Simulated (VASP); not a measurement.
# Te (P6_3/mmc) in VASP: a series of runs

The runs below take Te through relaxation of cell and atoms, single point, with PBEsol.

Program: VASP 6.6.1. These are calculated values, not measurements. Logs are shortened: lines on timing, memory, paths and dates and some standing lists are left out, and cuts for length are marked.

## Step 1: The cell of the first run

Symmetry: P6_3/mmc, No. 194, hexagonal system. The conventional cell has a = 3.330 Å, b = 3.330 Å, c = 5.438 Å, α = 90.00°, β = 90.00°, γ = 120.00°. Within 4.4 Å of Te (site symmetry -6m2) lie 12 Te at 3.33 Å.

This isn't the form of Te at room conditions, which is trigonal, of chains.

## Step 2: Relaxation of cell and atoms, PBEsol

File INCAR:

```
PREC     = Accurate       # precision mode
ENCUT    = 500            # plane-wave cutoff, eV
EDIFF    = 1E-7           # SCF threshold, eV
ISMEAR   = -1             # smearing method
SIGMA    = 0.05           # smearing width, eV
LREAL    = False          # projectors in reciprocal space
LASPH    = True           # aspherical terms in the spheres
NELM     = 120            # most SCF steps
ALGO     = Normal         # electronic algorithm
ISIF     = 3              # what is computed and relaxed
LWAVE    = False          # write WAVECAR
LCHARG   = False          # write CHGCAR
GGA      = PS             # functional
IBRION   = 2              # ionic algorithm
NSW      = 60             # ionic steps
EDIFFG   = -0.02          # ionic threshold
GGA_COMPAT= False        
NELMIN   = 4
```

File KPOINTS:

```
regular mesh
0
Gamma
  14 14 8
```

File POSCAR:

```
Te
1.0
    3.3300000000      0.0000000000      0.0000000000
   -1.6650000000      2.8838645946      0.0000000000
    0.0000000000      0.0000000000      5.4378900000
Te
2
Direct
    0.3333333333      0.6666666667      0.2500000000
    0.6666666667      0.3333333333      0.7500000000
```

Potentials or basis: VASP PAW PBE potentials, release 64 (Te).

On the command line:

```console
cat potpaw_PBE.64/Te/POTCAR > POTCAR
mpirun -np 1 vasp_std > vasp.out
```

OUTCAR:

```text
PREC = Accurate
   ENCUT = 500
   EDIFF = 1E-7
   ISMEAR = -1
   LREAL = False
   LASPH = True
   NELM = 120
   ISIF = 3
   GGA = PS
   IBRION = 2
   NSW = 60
   EDIFFG = -0.02
   NELMIN = 4

 ion  position               nearest neighbor table
   1  0.333  0.667  0.250-   2 3.33   2 3.33   2 3.33   2 3.33   2 3.33   2 3.33
   2  0.667  0.333  0.750-   1 3.33   1 3.33   1 3.33   1 3.33   1 3.33   1 3.33

  LATTYP: Found a hexagonal cell.
 ALAT       =     3.3300000000
 C/A-ratio  =     1.6330000000

  Lattice vectors:

 A1 = (   3.3300000000,   0.0000000000,   0.0000000000)
 A2 = (  -1.6650000000,   2.8838645946,   0.0000000000)
 A3 = (   0.0000000000,   0.0000000000,   5.4378900000)

Analysis of symmetry for initial positions (statically):
=====================================================================
 Subroutine PRICEL returns:
 Original cell was already a primitive cell.

 Routine SETGRP: Setting up the symmetry group for a
 hexagonal supercell.

 Subroutine GETGRP returns: Found 24 space group operations
 (whereof 12 operations were pure point group operations)
 out of a pool of 24 trial point group operations.

The static configuration has the point symmetry D_3d.
 The point group associated with its full space group is D_6h.

Analysis of symmetry for dynamics (positions and initial velocities):
=====================================================================
 Subroutine PRICEL returns:
 Original cell was already a primitive cell.

 Routine SETGRP: Setting up the symmetry group for a
 hexagonal supercell.

 Subroutine GETGRP returns: Found 24 space group operations
 (whereof 12 operations were pure point group operations)
 out of a pool of 24 trial point group operations.

The dynamic configuration has the point symmetry D_3d.
 The point group associated with its full space group is D_6h.

 Subroutine INISYM returns: Found 24 space group operations
 (whereof 12 operations are pure point group operations),
 and found     1 'primitive' translations

----------------------------------------------------------------------------------------

                                     Primitive cell

  volume of cell :      52.2215

  direct lattice vectors                    reciprocal lattice vectors
     3.330000000  0.000000000  0.000000000     0.300300300  0.173378459  0.000000000
    -1.665000000  2.883864595  0.000000000     0.000000000  0.346756918  0.000000000
     0.000000000  0.000000000  5.437890000     0.000000000  0.000000000  0.183894856

  length of vectors
     3.330000000  3.330000000  5.437890000     0.346756918  0.346756918  0.183894856

  position of ions in fractional coordinates (direct lattice)
     0.333333333  0.666666667  0.250000000
     0.666666667  0.333333333  0.750000000

  ion indices of the primitive-cell ions
   primitive index   ion index
                 1           1
                 2           2

----------------------------------------------------------------------------------------

 KPOINTS: regular mesh

Automatic generation of k-mesh.
 Grid dimensions read from file:
 generate k-points for:   14   14    8

 Generating k-lattice:

  Cartesian coordinates                     Fractional coordinates (reciprocal lattice)
     0.021450021  0.012384176  0.000000000     0.071428571  0.000000000  0.000000000
     0.000000000  0.024768351  0.000000000     0.000000000  0.071428571  0.000000000
     0.000000000  0.000000000  0.022986857     0.000000000  0.000000000  0.125000000

  Length of vectors
     0.024768351  0.024768351  0.022986857

  Shift w.r.t. Gamma in fractional coordinates (k-lattice)
     0.000000000  0.000000000  0.000000000

 Subroutine IBZKPT returns following result:
 ===========================================

 Found    120 irreducible k-points:

 Following reciprocal coordinates:
            Coordinates               Weight
  0.000000  0.000000  0.000000      1.000000
  0.071429  0.000000  0.000000      6.000000
  0.142857 -0.000000  0.000000      6.000000
  0.214286 -0.000000  0.000000      6.000000
  0.285714  0.000000  0.000000      6.000000
  0.357143  0.000000  0.000000      6.000000
[... 16 lines left out ...]
  0.285714  0.285714  0.000000      6.000000
  0.357143  0.285714  0.000000      6.000000
 [... further k-points ...]
   k-points           NKPTS =    120   k-points in BZ     NKDIM =    120   number of bands    NBANDS=     10
   number of dos      NEDOS =    301   number of ions     NIONS =      2
   total plane-waves  NPLWV =  23040
   dimension x,y,z NGX =    24 NGY =   24 NGZ =   40
   dimension x,y,z NGXF=    48 NGYF=   48 NGZF=   80
   ions per type =               2
   NGX,Y,Z   is equivalent  to a cutoff of  11.98, 11.98, 12.23 a.u.
   NGXF,Y,Z  is equivalent  to a cutoff of  23.96, 23.96, 24.46 a.u.
 SYSTEM =  unknown system
   PREC   = accura    normal or accurate (medium, high low for compatibility)
   ISTART =      0    job   : 0-new  1-cont  2-samecut
   ICHARG =      2    charge: 1-file 2-atom 10-const
   ISPIN  =      1    spin polarized calculation?
   LNONCOLLINEAR =      F non collinear calculations
   LSORBIT =      F    spin-orbit coupling
   LASPH  =      T    aspherical Exc in radial PAW
   ENCUT  =  500.0 eV  36.75 Ry    6.06 a.u.   6.07  6.07  9.91*2*pi/ulx,y,z
   NELM   =    120;   NELMIN=  4; NELMDL= -5     # of ELM steps
   EDIFF  = 0.1E-06   stopping-criterion for ELM
   LREAL  =      F    real-space projection
   EDIFFG = -.2E-01   stopping-criterion for IOM
   NSW    =     60    number of steps for IOM
   IBRION =      2    ionic relax: 0-MD 1-quasi-New 2-CG
   NFREE  =      1    steps in history (QN), initial steepest desc. (CG)
   ISIF   =      3    stress and relaxation
   ISYM   =      2    0-nonsym 1-usesym 2-fastsym
   POTIM  = 0.5000    time-step for ionic-motion
   TEBEG  =    0.0;   TEEND  =   0.0 temperature during run
   PSTRESS=    0.0 pullay stress
   NELECT =      12.0000    total number of electrons
   NUPDOWN=      -1.0000    fix difference up-down
   EMIN   =  10.00;   EMAX   =-10.00  energy-range for DOS
   EFERMI =   0.00;   METHOD = LEGACY
   ISMEAR =    -1;   SIGMA  =   0.05  broadening in eV -4-tet -1-fermi 0-gaus
   EFERMI_NEDOS =   21; number of points for ismear=-14 and -15
   IALGO  =     38    algorithm
   IMIX   =      4    mixing-type and parameters
     AMIX     =   0.40;   BMIX     =  1.00
     AMIX_MAG =   1.60;   BMIX_MAG =  1.00
  volume/ion in A,a.u.               =      26.11       176.20
  Fermi-wavevector in a.u.,A,eV,Ry     =   1.002733  1.894891 13.680303  1.005474
  Thomas-Fermi vector in A             =   2.135240
   LORBIT       =      0    0 simple, 1 ext, 2 COOP (PROOUT), +10 PAW based schemes
   GGA     = PS    functional components
   LHFCALC =     F    Hartree Fock is set to
   AEXX    =    0.0000 exact exchange contribution
   IVDW    =     0    specifies the selected vdW correction
   LEPSILON=     F    determine dielectric tensor
   LRPA    =     F    only Hartree local field effects (RPA)
 conjugate gradient relaxation of ions
 non-spin polarized calculation
  energy-cutoff  :      500.00
  volume of cell :       52.22
 maximum number of plane-waves:      1342
   NGX = 13   NGY = 13   NGZ = 19

--------------------------------------- Ionic step        1  -------------------------------------------

 number of electron      12.0000001 magnetization

 Free energy of the ion-electron system (eV)
  ---------------------------------------------------
  ext. energy  EPLUGINS =         0.00000000
  ---------------------------------------------------
  free energy    TOTEN  =        -6.40506043 eV

  energy without entropy =       -6.39294231  energy(sigma->0) =       -6.39900137

------------------------ aborting loop because EDIFF is reached ----------------------------------------

  FORCE on cell =-STRESS in cart. coord.  units (eV):
  Direction    XX          YY          ZZ          XY          YZ          ZX
  --------------------------------------------------------------------------------------
  -------------------------------------------------------------------------------------
  Total        1.2861655      1.2861655     -0.6161682      0.0000000     -0.0000000      0.0000000
  in kB       39.4600759     39.4600759    -18.9042880      0.0000000     -0.0000000      0.0000000
  external PRESSURE =      20.0052879 kB  Pullay stress =       0.0000000 kB
[... 89 lines left out ...]
  FREE ENERGIE OF THE ION-ELECTRON SYSTEM (eV)
  ---------------------------------------------------
  free  energy   TOTEN  =        -6.4846264029 eV

  energy  without entropy=       -6.4739290218  energy(sigma->0) =       -6.47927771

 E-fermi :   7.7047     XC(G=0): -10.0085

 val. band max:        7.7040249786   @ k =   0.2143  -0.0000   0.3750
 cond. band min:       7.7122341340   @ k =   0.2857   0.1429   0.0000
 fundamental gap:      0.0082091553
 Fermi energy:         7.7047092606

 k-point     1 :       0.0000    0.0000    0.0000
  band No.  band energies     occupation
      1      -6.5754      2.00000
      2      -0.8721      2.00000
      3       2.6922      2.00000
      4       5.8346      2.00000
      5       5.8346      2.00000
      6       8.7060      0.00000
      7       8.7060      0.00000
      8      10.6118      0.00000
      9      11.4054      0.00000
     10      13.5512      0.00000
[... 287 lines left out ...]
 k-point    24 :       0.3571    0.2857    0.0000
  band No.  band energies     occupation
      1      -4.0167      2.00000
      2      -3.5695      2.00000
      3       2.1178      2.00000
      4       5.5724      2.00000
      5       5.8808      2.00000
      6       6.1342      2.00000
      7       6.3965      2.00000
      8       8.5935      0.00000
      9      12.5751      0.00000
     10      13.5665      0.00000

 [... further k-points ...]

[... ionic steps 4 to 15 ...]

--------------------------------------- Ionic step       16  -------------------------------------------

 number of electron      12.0000004 magnetization

------------------------ aborting loop because EDIFF is reached ----------------------------------------

  FORCE on cell =-STRESS in cart. coord.  units (eV):
  Direction    XX          YY          ZZ          XY          YZ          ZX
  --------------------------------------------------------------------------------------
  -------------------------------------------------------------------------------------
  Total       -0.0288603     -0.0288603      0.0895589      0.0000000      0.0000000      0.0000000
  in kB       -0.7815101     -0.7815101      2.4251686      0.0000000      0.0000000      0.0000000
  external PRESSURE =       0.2873828 kB  Pullay stress =       0.0000000 kB
[... 57 lines left out ...]
  energy  without entropy=       -6.7852704687  energy(sigma->0) =       -6.79006365

--------------------------------------- Ionic step       18  -------------------------------------------

 number of electron      12.0000004 magnetization

 Free energy of the ion-electron system (eV)
  ---------------------------------------------------
  ext. energy  EPLUGINS =         0.00000000
  ---------------------------------------------------
  free energy    TOTEN  =        -6.79481950 eV

  energy without entropy =       -6.78493258  energy(sigma->0) =       -6.78987604

 E-fermi :   7.4775     XC(G=0):  -9.9468

 val. band max:        7.4672767971   @ k =   0.2143  -0.0000   0.0000
 cond. band min:       7.4800584540   @ k =   0.2857   0.1429   0.0000
 fundamental gap:      0.0127816569
 Fermi energy:         7.4775214750

 k-point     1 :       0.0000    0.0000    0.0000
  band No.  band energies     occupation
      1      -6.6488      2.00000
      2      -1.1842      2.00000
      3       2.4920      2.00000
      4       5.7463      2.00000
      5       5.7463      2.00000
      6       8.5227      0.00000
      7       8.5227      0.00000
      8      10.5138      0.00000
      9      11.1222      0.00000
     10      13.4045      0.00000
[... 328 lines left out ...]
  FREE ENERGIE OF THE ION-ELECTRON SYSTEM (eV)
  ---------------------------------------------------
  free  energy   TOTEN  =        -6.7948194954 eV

  energy  without entropy=       -6.7849325789  energy(sigma->0) =       -6.78987604

 reached required accuracy - stopping structural energy minimisation
```

It took 7.4 min on 1 thread of Intel Xeon (Emerald Rapids), shared host; peak memory 0.21 GiB.

Results:

```
Free energy                           : -6.7948 eV
Relaxed volume                        : 29.46 Å³/atom
Relaxed cell                          : a = 3.935 Å, b = 3.935 Å, c = 4.394 Å, α = 90.00°, β = 90.00°, γ = 120.00°
Space group after relaxing (to 0.1 Å) : P6_3/mmc (No. 194)
Energy gained by relaxing             : 194.9 meV/atom
Ionic steps                           : 18
Pressure after relaxing               : 0.1 GPa
Band gap on the k mesh                : zero (bands 6 and 7 overlap by 2.41 eV)
```

Step by step:
```tsv
step	energy change (eV)	largest force (eV/Å)	pressure (GPa)	volume (Å³)
1	0.0000	0.0000	2.00	52.22
2	-0.0585	0.0000	-1.13	54.69
3	-0.0796	0.0000	-2.96	56.56
4	-0.1222	0.0000	-2.63	56.46
5	-0.2552	0.0000	-0.66	55.91
6	-0.2384	0.0000	8.16	53.69
7	-0.3359	0.0000	2.20	55.15
8	-0.3276	0.0000	5.01	54.46
9	-0.3412	0.0000	3.63	54.79
10	-0.3609	0.0000	3.33	56.00
11	-0.3613	0.0000	3.23	56.52
12	-0.3841	0.0000	1.33	58.02
13	-0.3895	0.0000	-0.14	59.35
14	-0.3895	0.0000	-0.03	59.25
15	-0.3895	0.0000	0.02	59.19
16	-0.3896	0.0000	0.03	59.17
17	-0.3898	0.0000	0.04	59.08
18	-0.3898	0.0000	0.06	58.91
```

Final structure:
```xyz
2
Lattice="3.9346 0.0000 0.0000 -1.9673 3.4074 0.0000 0.0000 0.0000 4.3941" Properties=species:S:1:pos:R:3 pbc="T T T"
Te    0.0000    2.2716    1.0985
Te    1.9673    1.1358    3.2956
```

Levels at points of the mesh, in eV from the Fermi level:
```csv
k point,band 4,band 5,band 6,band 7,band 8,band 9
"(0.00, 0.00, 0.00)",-1.73,-1.73,1.05,1.05,3.04,3.64
"(0.50, 0.00, 0.00)",-3.36,-2.90,-1.15,-0.82,2.22,2.76
"(0.00, 0.00, 0.50)",-0.48,-0.30,-0.30,-0.30,-0.30,6.51
"(0.50, 0.00, 0.50)",-5.86,-1.43,-1.43,0.98,0.98,7.11
```

Caveat: a cell axis changed by over 15 % at a fixed basis, so the end point is rough; the PAW data sets were made with another functional, which shifts forces and pressure a little; spin-orbit coupling is left out, which moves the levels of the heavy elements.

(Part 1 of 2 ends here.)
